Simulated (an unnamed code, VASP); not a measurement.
TaV: VASP beside the unnamed code

```
CELL_PARAMETERS angstrom
3.17172 0.00000 0.00000
0.00000 3.17172 0.00000
0.00000 0.00000 3.17172
ATOMIC_POSITIONS crystal
Ta 0.00000 0.00000 0.00000
V 0.50000 0.50000 0.50000
```

Alike in both runs: functional PBE; k mesh 6 × 6 × 6; occupations gaussian, width 0.1 eV; collinear spin.

The unnamed code relaxed the structure, and its values are those at the end. VASP's run is a single point on that final structure, the one shown.

```csv
,VASP,unnamed code
version,VASP 6.6.1,unnamed code
potentials or method,"VASP PAW PBE potentials, release 64 (Ta_pv, V_sv)","scalar-relativistic, plane waves, PAW"
plane-wave cutoff (eV),520,420
valence electrons in the cell,24,26
```

The unnamed code gave:

```
gap on the k mesh at the Fermi level (eV)                     : none
pressure (GPa)                                                : 0.0
net moment per atom (μB)                                      : 0.31
size of the moment on the site where the two differ most (μB) : 0.07
```

What did VASP give for the same quantities?

gap on the k mesh at the Fermi level (eV): none; pressure (GPa): 0.1; net moment per atom (μB): 0.31; size of the moment on the site where the two differ most (μB): 0.08.

Site moments also hang on the region over which each program counts them. A gap of «none» marks a metal or a gap that the smearing closes. The functional is the same, so the differences come from potentials, cutoffs and numerics. VASP's potentials hold 24 valence electrons a cell and the unnamed code's 26, so a difference there can come from the potentials and not from the codes.

Neither program's run includes spin-orbit coupling.

Time and hardware:

|  | VASP | unnamed code |
| --- | --- | --- |
| wall time | not given | 7.9 s |
| run on | 1 core | 1 thread |
| processor | Intel Xeon Platinum 8559C (Emerald Rapids) | Arm Neoverse V2 |
| launch command | `mpirun -np 1 vasp_std > vasp.out` | `dft run input.yaml --threads 1 --pin off --max-ram 2560MiB --backend cpu --events-out ev --progress --plain --runs-dir out` |

Each run was timed once on a host shared with other jobs, which can slow it. The unnamed code's time covers its whole relaxation, of 4 steps. The unnamed code was a development build. These times show the scale of the cost.
